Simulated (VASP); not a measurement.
# TaN (Fm-3m) in VASP: further runs

TaN is run at these levels: PBE; tasks: single point.

Program: VASP 6.6.1. These are calculated values, not measurements. Logs are shortened: lines on timing, memory, paths and dates and some standing lists are left out, and cuts for length are marked.

### 1 The cell of the first run

The structure is cubic, space group Fm-3m (No. 225). Conventional cell: a = 4.423 Å, b = 4.423 Å, c = 4.423 Å, α = 90.00°, β = 90.00°, γ = 90.00°. Within 2.9 Å of Ta (site symmetry m-3m) lie 6 N at 2.21 Å. Within 2.9 Å of N (site symmetry m-3m) lie 6 Ta at 2.21 Å.

### 2 Single point, PBE

The input, INCAR:

```
  ALGO = Normal
  EDIFF = 1E-6
  ENCUT = 600
  GGA = PE
  GGA_COMPAT = F
  ISIF = 2
  ISMEAR = 0
  LASPH = T
  LCHARG = F
  LREAL = F
  LWAVE = F
  NBANDS = 15
  NELM = 120
  PREC = Accurate
  SIGMA = 0.1
```

The input, KPOINTS:

```
k-points
0
Gamma
  16 16 16
```

The input, POSCAR:

```
TaN
1.0
    0.0000000000      2.2113230000      2.2113230000
    2.2113230000      0.0000000000      2.2113230000
    2.2113230000      2.2113230000      0.0000000000
Ta N
1 1
Direct
    0.5000000000      0.5000000000      0.5000000000
    0.0000000000      0.0000000000      0.0000000000
```

Potentials or basis: VASP PAW PBE potentials, release 64 (Ta_pv, N).

On the command line:

```bash
$ cat potpaw_PBE.64/Ta_pv/POTCAR potpaw_PBE.64/N/POTCAR > POTCAR
$ mpirun -np 1 vasp_std > vasp.out
```

OUTCAR:

```text
EDIFF = 1E-6
   ENCUT = 600
   GGA = PE
   ISIF = 2
   ISMEAR = 0
   LASPH = T
   LREAL = F
   NELM = 120
   PREC = Accurate

 ion  position               nearest neighbor table
   1  0.500  0.500  0.500-   2 2.21   2 2.21   2 2.21   2 2.21   2 2.21   2 2.21
   2  0.000  0.000  0.000-   1 2.21   1 2.21   1 2.21   1 2.21   1 2.21   1 2.21

  LATTYP: Found a face centered cubic cell.
 ALAT       =     4.4226460000

  Lattice vectors:

 A1 = (   0.0000000000,   2.2113230000,   2.2113230000)
 A2 = (   2.2113230000,   0.0000000000,   2.2113230000)
 A3 = (   2.2113230000,   2.2113230000,   0.0000000000)

Analysis of symmetry for initial positions (statically):
=====================================================================
 Subroutine PRICEL returns:
 Original cell was already a primitive cell.

 Routine SETGRP: Setting up the symmetry group for a
 face centered cubic supercell.

 Subroutine GETGRP returns: Found 48 space group operations
 (whereof 48 operations were pure point group operations)
 out of a pool of 48 trial point group operations.

The static configuration has the point symmetry O_h .

Analysis of symmetry for dynamics (positions and initial velocities):
=====================================================================
 Subroutine PRICEL returns:
 Original cell was already a primitive cell.

 Routine SETGRP: Setting up the symmetry group for a
 face centered cubic supercell.

 Subroutine GETGRP returns: Found 48 space group operations
 (whereof 48 operations were pure point group operations)
 out of a pool of 48 trial point group operations.

The dynamic configuration has the point symmetry O_h .

 Subroutine INISYM returns: Found 48 space group operations
 (whereof 48 operations are pure point group operations),
 and found     1 'primitive' translations

----------------------------------------------------------------------------------------

                                     Primitive cell

  volume of cell :      21.6265

  direct lattice vectors                    reciprocal lattice vectors
     0.000000000  2.211323000  2.211323000    -0.226108985  0.226108985  0.226108985
     2.211323000  0.000000000  2.211323000     0.226108985 -0.226108985  0.226108985
     2.211323000  2.211323000  0.000000000     0.226108985  0.226108985 -0.226108985

  length of vectors
     3.127282977  3.127282977  3.127282977     0.391632251  0.391632251  0.391632251

  position of ions in fractional coordinates (direct lattice)
     0.500000000  0.500000000  0.500000000
     0.000000000  0.000000000  0.000000000

  ion indices of the primitive-cell ions
   primitive index   ion index
                 1           1
                 2           2

----------------------------------------------------------------------------------------

 KPOINTS: k-points

Automatic generation of k-mesh.
 Grid dimensions read from file:
 generate k-points for:   16   16   16

 Generating k-lattice:

  Cartesian coordinates                     Fractional coordinates (reciprocal lattice)
    -0.014131812  0.014131812  0.014131812     0.062500000  0.000000000  0.000000000
     0.014131812 -0.014131812  0.014131812     0.000000000  0.062500000  0.000000000
     0.014131812  0.014131812 -0.014131812     0.000000000  0.000000000  0.062500000

  Length of vectors
     0.024477016  0.024477016  0.024477016

  Shift w.r.t. Gamma in fractional coordinates (k-lattice)
     0.000000000  0.000000000  0.000000000

 Subroutine IBZKPT returns following result:
 ===========================================

 Found    145 irreducible k-points:

 Following reciprocal coordinates:
            Coordinates               Weight
  0.000000  0.000000  0.000000      1.000000
  0.062500  0.000000  0.000000      8.000000
  0.125000  0.000000  0.000000      8.000000
  0.187500  0.000000  0.000000      8.000000
  0.250000  0.000000  0.000000      8.000000
  0.312500  0.000000  0.000000      8.000000
[... 16 lines left out ...]
 -0.125000  0.062500  0.000000     24.000000
 -0.062500  0.062500  0.000000     12.000000
 [... further k-points ...]
   k-points           NKPTS =    145   k-points in BZ     NKDIM =    145   number of bands    NBANDS=     15
   number of dos      NEDOS =    301   number of ions     NIONS =      2
   total plane-waves  NPLWV =  21952
   dimension x,y,z NGX =    28 NGY =   28 NGZ =   28
   dimension x,y,z NGXF=    56 NGYF=   56 NGZF=   56
   ions per type =               1   1
   NGX,Y,Z   is equivalent  to a cutoff of  14.88, 14.88, 14.88 a.u.
   NGXF,Y,Z  is equivalent  to a cutoff of  29.77, 29.77, 29.77 a.u.
 SYSTEM =  unknown system
   PREC   = accura    normal or accurate (medium, high low for compatibility)
   ISTART =      0    job   : 0-new  1-cont  2-samecut
   ICHARG =      2    charge: 1-file 2-atom 10-const
   ISPIN  =      1    spin polarized calculation?
   LNONCOLLINEAR =      F non collinear calculations
   LSORBIT =      F    spin-orbit coupling
   LASPH  =      T    aspherical Exc in radial PAW
   ENCUT  =  600.0 eV  44.10 Ry    6.64 a.u.   6.25  6.25  6.25*2*pi/ulx,y,z
   NELM   =    120;   NELMIN=  2; NELMDL= -5     # of ELM steps
   EDIFF  = 0.1E-05   stopping-criterion for ELM
   LREAL  =      F    real-space projection
[... 7 lines left out ...]
   TEBEG  =    0.0;   TEEND  =   0.0 temperature during run
   PSTRESS=    0.0 pullay stress
   NELECT =      16.0000    total number of electrons
   NUPDOWN=      -1.0000    fix difference up-down
   EMIN   =  10.00;   EMAX   =-10.00  energy-range for DOS
   EFERMI =   0.00;   METHOD = LEGACY
   ISMEAR =     0;   SIGMA  =   0.10  broadening in eV -4-tet -1-fermi 0-gaus
   EFERMI_NEDOS =   21; number of points for ismear=-14 and -15
   IALGO  =     38    algorithm
   IMIX   =      4    mixing-type and parameters
     AMIX     =   0.40;   BMIX     =  1.00
     AMIX_MAG =   1.60;   BMIX_MAG =  1.00
  volume/ion in A,a.u.               =      10.81        72.97
  Fermi-wavevector in a.u.,A,eV,Ry     =   1.480651  2.798024 29.828417  2.192327
  Thomas-Fermi vector in A             =   2.594659
   LORBIT       =      0    0 simple, 1 ext, 2 COOP (PROOUT), +10 PAW based schemes
   GGA     = PE    functional components
   LHFCALC =     F    Hartree Fock is set to
   AEXX    =    0.0000 exact exchange contribution
   IVDW    =     0    specifies the selected vdW correction
   LEPSILON=     F    determine dielectric tensor
   LRPA    =     F    only Hartree local field effects (RPA)
 non-spin polarized calculation
 Gauss-broadening in eV      SIGMA  =   0.10
  energy-cutoff  :      600.00
  volume of cell :       21.63
 maximum number of plane-waves:       740
 NGX is ok and might be reduce to    28

 number of electron      15.9999999 magnetization

 Free energy of the ion-electron system (eV)
  ---------------------------------------------------
  ext. energy  EPLUGINS =         0.00000000
  ---------------------------------------------------
  free energy    TOTEN  =       -21.82880477 eV

  energy without entropy =      -21.82299733  energy(sigma->0) =      -21.82590105

 E-fermi :   9.3472     XC(G=0): -13.3441

 val. band max:        9.3390236659   @ k =  -0.2500   0.3750   0.1250
 cond. band min:       9.3526392234   @ k =  -0.3125   0.3125   0.1250
 fundamental gap:      0.0136155575
 Fermi energy:         9.3472046420

 k-point     1 :       0.0000    0.0000    0.0000
  band No.  band energies     occupation
      1     -26.4545      2.00000
      2     -26.4545      2.00000
      3     -26.4545      2.00000
      4      -9.3696      2.00000
      5       5.5768      2.00000
      6       5.5768      2.00000
      7       5.5768      2.00000
      8       7.2956      2.00000
      9       7.2956      2.00000
     10       7.2956      2.00000
     11       9.4153      0.33578
     12       9.4153      0.33577
     13      10.7296      0.00000
     14      18.7539      0.00000
     15      21.6816      0.00000

 k-point     2 :       0.0625    0.0000    0.0000
  band No.  band energies     occupation
      1     -26.4872      2.00000
      2     -26.4575      2.00000
      3     -26.4575      2.00000
      4      -9.2777      2.00000
      5       5.0715      2.00000
      6       5.2453      2.00000
      7       5.2453      2.00000
      8       7.4495      2.00000
      9       7.4495      2.00000
     10       7.5138      2.00000
     11       9.7975      0.00000
     12       9.7975      0.00000
     13      11.0245      0.00000
     14      19.0420      0.00000
     15      21.6815      0.00000

 k-point     3 :       0.1250    0.0000    0.0000
  band No.  band energies     occupation
      1     -26.5793      2.00000
      2     -26.4661      2.00000
      3     -26.4661      2.00000
      4      -9.0122      2.00000
      5       4.0448      2.00000
      6       4.5560      2.00000
      7       4.5560      2.00000
      8       7.8093      2.00000
      9       7.8093      2.00000
     10       7.8370      2.00000
     11      10.7289      0.00000
     12      10.7289      0.00000
     13      11.7724      0.00000
     14      19.8379      0.00000
     15      21.6811      0.00000

 k-point     4 :       0.1875    0.0000    0.0000
  band No.  band energies     occupation
      1     -26.7141      2.00000
      2     -26.4789      2.00000
      3     -26.4789      2.00000
      4      -8.6013      2.00000
      5       2.8981      2.00000
      6       3.8212      2.00000
      7       3.8212      2.00000
      8       8.1667      2.00000
      9       8.3233      2.00000
     10       8.3233      2.00000
     11      11.9120      0.00000
     12      11.9120      0.00000
     13      12.7073      0.00000
     14      20.9006      0.00000
     15      21.6808      0.00000
[... 307 lines left out ...]
 k-point    22 :      -0.1875    0.0625    0.0000
  band No.  band energies     occupation
      1     -26.7702      2.00000
      2     -26.5146      2.00000
      3     -26.4734      2.00000
      4      -8.3864      2.00000
      5       2.3558      2.00000
      6       3.3490      2.00000
      7       3.8095      2.00000
      8       8.2406      2.00000
      9       8.2453      2.00000
     10       9.1975      1.96580
     11      11.3949      0.00000
     12      13.0480      0.00000
     13      13.4228      0.00000
     14      21.4027      0.00000
     15      21.6821      0.00000

 k-point    23 :      -0.1250    0.0625    0.0000
  band No.  band energies     occupation
      1     -26.6328      2.00000
      2     -26.4953      2.00000
      3     -26.4622      2.00000
      4      -8.8215      2.00000
      5       3.4027      2.00000
      6       4.0165      2.00000
      7       4.4777      2.00000
      8       7.7563      2.00000
      9       7.9620      2.00000
     10       8.5451      2.00000
     11      10.3866      0.00000
     12      11.8012      0.00000
     13      12.4556      0.00000
     14      20.3963      0.00000
     15      21.6808      0.00000

 k-point    24 :      -0.0625    0.0625    0.0000
  band No.  band energies     occupation
      1     -26.5325      2.00000
      2     -26.4752      2.00000
      3     -26.4566      2.00000
      4      -9.1299      2.00000
      5       4.3828      2.00000
      6       4.7114      2.00000
      7       5.0462      2.00000
      8       7.4667      2.00000
      9       7.6754      2.00000
     10       7.9794      2.00000
     11       9.8104      0.00000
     12      10.6633      0.00000
     13      11.5537      0.00000
     14      19.4994      0.00000
     15      21.6813      0.00000

 [... further k-points ...]

------------------------ aborting loop because EDIFF is reached ----------------------------------------

  FORCE on cell =-STRESS in cart. coord.  units (eV):
  Direction    XX          YY          ZZ          XY          YZ          ZX
  --------------------------------------------------------------------------------------
  -------------------------------------------------------------------------------------
  Total       -0.0727517     -0.0727517     -0.0727517      0.0000000      0.0000000      0.0000000
  in kB       -5.3897307     -5.3897307     -5.3897307      0.0000000      0.0000000      0.0000000
  external PRESSURE =      -5.3897307 kB  Pullay stress =       0.0000000 kB

 VOLUME and BASIS-vectors are now :
 -----------------------------------------------------------------------------
  energy-cutoff  :      600.00
  volume of cell :       21.63
      direct lattice vectors                 reciprocal lattice vectors
     0.000000000  2.211323000  2.211323000    -0.226108985  0.226108985  0.226108985
     2.211323000  0.000000000  2.211323000     0.226108985 -0.226108985  0.226108985
     2.211323000  2.211323000  0.000000000     0.226108985  0.226108985 -0.226108985

 POSITION                                       TOTAL-FORCE (eV/Angst)
 -----------------------------------------------------------------------------------
      2.21132      2.21132      2.21132        -0.000000     -0.000000     -0.000000
      0.00000      0.00000      0.00000         0.000000      0.000000      0.000000
 -----------------------------------------------------------------------------------
    total drift:                                0.000000      0.000000      0.000000

  FREE ENERGIE OF THE ION-ELECTRON SYSTEM (eV)
  ---------------------------------------------------
  free  energy   TOTEN  =       -21.8288047728 eV

  energy  without entropy=      -21.8229973281  energy(sigma->0) =      -21.82590105
```

Wall time 60 s (1 thread of Intel Xeon 8481C, shared host); peak memory 0.2 GiB.

What came out:

```yaml
Free_energy: -21.8288 eV
Pressure: -0.5 GPa
Band_gap_on_the_k_mesh: zero (bands 8 and 9 overlap by 3.91 eV)
```

Levels at points of the mesh, in eV from the Fermi level:
```tsv
k point	band 6	band 7	band 8	band 9	band 10	band 11
(0.00, 0.00, 0.00)	-3.77	-3.77	-2.05	-2.05	-2.05	0.07
(0.50, 0.00, 0.00)	-7.45	-7.45	1.86	1.86	1.95	3.78
(0.50, 0.50, 0.00)	-5.34	-4.59	-4.59	2.07	3.46	3.46
```

Caveat: spin-orbit coupling is left out, which moves the levels of the heavy elements.

### 3 Single point, PBE

The input, INCAR:

```
  PREC = Accurate
  ENCUT = 600
  EDIFF = 1E-6
  ISMEAR = 0
  SIGMA = 0.1
  LREAL = False
  LASPH = True
  NELM = 120
  ALGO = Normal
  ISIF = 2
  LWAVE = False
  LCHARG = True
  GGA = PE
  LELF = True
  LVHAR = True
  NBANDS = 15
  GGA_COMPAT = False
```

The input, KPOINTS:

```
Automatic mesh
0
Gamma
  6 6 6
```

POSCAR is that of step 2.

Potentials or basis: VASP PAW PBE potentials, release 64 (Ta_pv, N).

On the command line:

```bash
$ cat potpaw_PBE.64/Ta_pv/POTCAR potpaw_PBE.64/N/POTCAR > POTCAR
$ mpirun -np 1 vasp_std > vasp.out
```

OUTCAR:

```text
PREC = Accurate
   ENCUT = 600
   EDIFF = 1E-6
   ISMEAR = 0
   LREAL = False
   LASPH = True
   NELM = 120
   ISIF = 2
   GGA = PE

 ion  position               nearest neighbor table
   1  0.500  0.500  0.500-   2 2.21   2 2.21   2 2.21   2 2.21   2 2.21   2 2.21
   2  0.000  0.000  0.000-   1 2.21   1 2.21   1 2.21   1 2.21   1 2.21   1 2.21

  LATTYP: Found a face centered cubic cell.
 ALAT       =     4.4226460000

  Lattice vectors:

 A1 = (   0.0000000000,   2.2113230000,   2.2113230000)
[... 464 lines left out ...]
------------------------ aborting loop because EDIFF is reached ----------------------------------------

  FORCE on cell =-STRESS in cart. coord.  units (eV):
  Direction    XX          YY          ZZ          XY          YZ          ZX
  --------------------------------------------------------------------------------------
  -------------------------------------------------------------------------------------
  Total       -0.0108749     -0.0108749     -0.0108749     -0.0000000      0.0000000      0.0000000
  in kB       -0.8056532     -0.8056532     -0.8056532     -0.0000000      0.0000000      0.0000000
  external PRESSURE =      -0.8056532 kB  Pullay stress =       0.0000000 kB

 VOLUME and BASIS-vectors are now :
 -----------------------------------------------------------------------------
  energy-cutoff  :      600.00
  volume of cell :       21.63
      direct lattice vectors                 reciprocal lattice vectors
     0.000000000  2.211323000  2.211323000    -0.226108985  0.226108985  0.226108985
     2.211323000  0.000000000  2.211323000     0.226108985 -0.226108985  0.226108985
     2.211323000  2.211323000  0.000000000     0.226108985  0.226108985 -0.226108985

 POSITION                                       TOTAL-FORCE (eV/Angst)
 -----------------------------------------------------------------------------------
      2.21132      2.21132      2.21132        -0.000000     -0.000000     -0.000000
      0.00000      0.00000      0.00000         0.000000      0.000000      0.000000
 -----------------------------------------------------------------------------------
    total drift:                                0.000000      0.000000      0.000000

  FREE ENERGIE OF THE ION-ELECTRON SYSTEM (eV)
  ---------------------------------------------------
  free  energy   TOTEN  =       -21.7710846238 eV

  energy  without entropy=      -21.7627307753  energy(sigma->0) =      -21.76690770
```

It took 18 s on 1 thread of Intel Xeon 8481C, shared host; peak memory 0.16 GiB.

What came out:

```yaml
Free_energy: -21.7711 eV
Pressure: -0.1 GPa
Band_gap_on_the_k_mesh: zero (bands 8 and 9 overlap by 3.91 eV)
```

Levels at points of the mesh, in eV from the Fermi level:
| k point | band 5 | band 6 | band 7 | band 8 | band 9 | band 10 | band 11 | band 12 |
| --- | --- | --- | --- | --- | --- | --- | --- | --- |
| (0.00, 0.00, 0.00) | -3.80 | -3.80 | -3.80 | -2.10 | -2.10 | -2.10 | 0.02 | 0.02 |
| (0.50, 0.00, 0.00) | -10.27 | -7.48 | -7.48 | 1.81 | 1.81 | 1.91 | 3.73 | 7.32 |
| (0.50, 0.50, 0.00) | -6.64 | -5.39 | -4.62 | -4.62 | 2.02 | 3.41 | 3.41 | 4.32 |

Caveat: the k points lie up to 0.41 Å⁻¹ apart, too coarse for converged energies and pressures of a metal; spin-orbit coupling is left out, which moves the levels of the heavy elements.

### 4 Single point, PBE

The input, INCAR:

```
SYSTEM = TaN
PREC     = Accurate       ! precision mode
ENCUT    = 600            ! plane-wave cutoff, eV
EDIFF    = 1E-6           ! SCF threshold, eV
ISMEAR   = 0              ! smearing method
SIGMA    = 0.1            ! smearing width, eV
LREAL    = .False.        ! projectors in reciprocal space
LASPH    = .True.         ! aspherical terms in the spheres
NELM     = 120            ! most SCF steps
ALGO     = Normal         ! electronic algorithm
ISIF     = 2              ! what is computed and relaxed
LWAVE    = .False.        ! write WAVECAR
LCHARG   = .False.        ! write CHGCAR
GGA      = PE             ! functional
NBANDS   = 15             ! bands
GGA_COMPAT= .False.
```

The input, KPOINTS:

```
regular mesh
0
Gamma
  12 12 12
  0 0 0
```

POSCAR is that of step 3.

On the command line:

```bash
$ cat potpaw_PBE.64/Ta_pv/POTCAR potpaw_PBE.64/N/POTCAR > POTCAR
$ mpirun -np 1 vasp_std > vasp.out
```

It took 16 s on 1 thread of Intel Xeon 8481C, shared host; peak memory 0.18 GiB.

It converged, with:

| Property | Result |
| --- | --- |
| Free energy | -21.8278 eV |
| Pressure | -0.5 GPa |
| Band gap on the k mesh | zero (bands 8 and 9 overlap by 3.91 eV) |

Levels at points of the mesh, in eV from the Fermi level:
```tsv
k point	band 4	band 5	band 6	band 7	band 8	band 9	band 10	band 11	band 12	band 13
(0.00, 0.00, 0.00)	-18.68	-3.74	-3.74	-3.74	-2.01	-2.01	-2.01	0.11	0.11	1.42
(0.50, 0.00, 0.00)	-15.76	-10.19	-7.41	-7.41	1.89	1.89	1.98	3.81	7.40	7.40
(0.50, 0.50, 0.00)	-17.43	-6.57	-5.31	-4.56	-4.56	2.11	3.49	3.49	4.40	6.67
```

Caveat: spin-orbit coupling is left out, which moves the levels of the heavy elements.

### 5 Overview

| k mesh | gap on the mesh (eV) | pressure (GPa) |
| --- | --- | --- |
| 16 × 16 × 16 | none | -0.5 |
| 6 × 6 × 6 | none | -0.1 |
| 12 × 12 × 12 | none | -0.5 |

Alike in all rows: task single point; level PBE; potentials or basis VASP PAW PBE potentials, release 64 (Ta_pv, N); no spin polarisation; cell as given; cutoff (eV) 600; smearing gaussian 0.1 eV.

Caveats: some runs use coarse meshes; spin-orbit coupling is left out, which moves the levels of the heavy elements.

Total energies depend on the potentials used, so only differences within one code and one set of settings carry meaning.

The gap in the log of VASP goes by the Fermi energy; the results here count the filled bands.